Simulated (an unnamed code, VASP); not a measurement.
## One calculation of SiGeH2, two programs

Contents of INCAR:

```
ALGO     = Normal         # electronic algorithm
DIPOL    = 0.5 0.5 0.383
EDIFF    = 1E-6           # SCF threshold, eV
ENCUT    = 410            # plane-wave cutoff, eV
GGA      = PE             # functional
GGA_COMPAT= False        
IDIPOL   = 3            
ISIF     = 2              # what is computed and relaxed
ISMEAR   = 0              # smearing method
IVDW     = 12             # dispersion correction
LASPH    = True           # aspherical terms in the spheres
LCHARG   = False          # write CHGCAR
LDIPOL   = True         
LREAL    = False          # projectors in reciprocal space
LWAVE    = False          # write WAVECAR
NBANDS   = 30             # bands
NELM     = 120            # most SCF steps
NELMDL   = -8           
PREC     = Accurate       # precision mode
SIGMA    = 0.05           # smearing width, eV
```

Contents of KPOINTS:

```
k-points
0
Gamma
  9 9 1
```

The input POSCAR:

```
SiGeH2
1.0
    3.9484796475      0.0000000000      0.0000000000
   -1.9742398237      3.4194836811      0.0000000000
    0.0000000000      0.0000000000     25.0598163133
Si Ge H
2 2 4
Direct
    0.3333333333      0.6666666667      0.2705394201
    0.6666666667      0.5000000000      0.5251266077
    0.6666666667      0.3333333333      0.2413553677
    0.3333333333      0.8333333333      0.4959425553
    0.3333333333      0.6666666667      0.3304057800
    0.6666666667      0.3333333333      0.1795703505
    0.6666666667      0.5000000000      0.5849929676
    0.3333333333      0.8333333333      0.4341575381
```

Input for the unnamed code:

```yaml
crystal:
  lattice:
    - [3.9484796475, 0.0, 0.0]
    - [-1.9742398237, 3.4194836811, 0.0]
    - [0.0, 0.0, 25.0598163133]
  atoms:
    - { symbol: Si, position: [0.3333333333, 0.6666666667, 0.2705394201] }
    - { symbol: Ge, position: [0.6666666667, 0.3333333333, 0.2413553677] }
    - { symbol: H, position: [0.3333333333, 0.6666666667, 0.33040578] }
    - { symbol: H, position: [0.6666666667, 0.3333333333, 0.1795703505] }
    - { symbol: Si, position: [0.6666666667, 0.5, 0.5251266077] }
    - { symbol: Ge, position: [0.3333333333, 0.8333333333, 0.4959425553] }
    - { symbol: H, position: [0.6666666667, 0.5, 0.5849929676] }
    - { symbol: H, position: [0.3333333333, 0.8333333333, 0.4341575381] }
basis:
  ecutwfc: 420
kpoints:
  mp_grid: { grid: [9, 9, 1] }
hamiltonian:
  xc: pbe
  dispersion: d3bj
scf:
  occupations: { method: gaussian, width: 0.05 }
output:
  forces: true
  eigenvalues: true
efield:
  axis: 3
  dipole_correction: true
  ramp_width: 0.04
```

Alike in both runs: task single point; functional PBE; dispersion D3(BJ); k mesh 9 × 9 × 1; occupations gaussian, width 0.05 eV; no spin polarisation.

|  | VASP | unnamed code |
| --- | --- | --- |
| version | VASP 6.6.1 | unnamed code |
| potentials or method | VASP PAW PBE potentials, release 64 (Si, Ge_d, H) | scalar-relativistic, plane waves, PAW |
| plane-wave cutoff (eV) | 410 | 420 |
| valence electrons in the cell | 40 | 40 |

|  | VASP | unnamed code | unnamed code less VASP |
| --- | --- | --- | --- |
| gap on the k mesh at the Fermi level (eV) | 1.86 | 1.86 | -0.009 |
| least direct gap on the mesh (eV) | 1.86 | 1.86 | -0.009 |
| rms of the force components (eV/Å) | 0.009 | 0.007 | -0.0017 |

Time and hardware:

|  | unnamed code | VASP |
| --- | --- | --- |
| wall time | 76 s | not given |
| run on | 1 thread | 1 core |
| processor | Arm Neoverse N1 | virtual AMD Turin |
| launch command | `dft run input.yaml --threads 1 --pin off --max-ram 3072MiB --backend cpu --events-out ev --progress --plain --runs-dir out` | `mpirun -np 1 vasp_std > vasp.out` |

Each run was timed once on a host shared with other jobs, which can slow it. A time includes anything else that the run computed. The unnamed code was a development build.
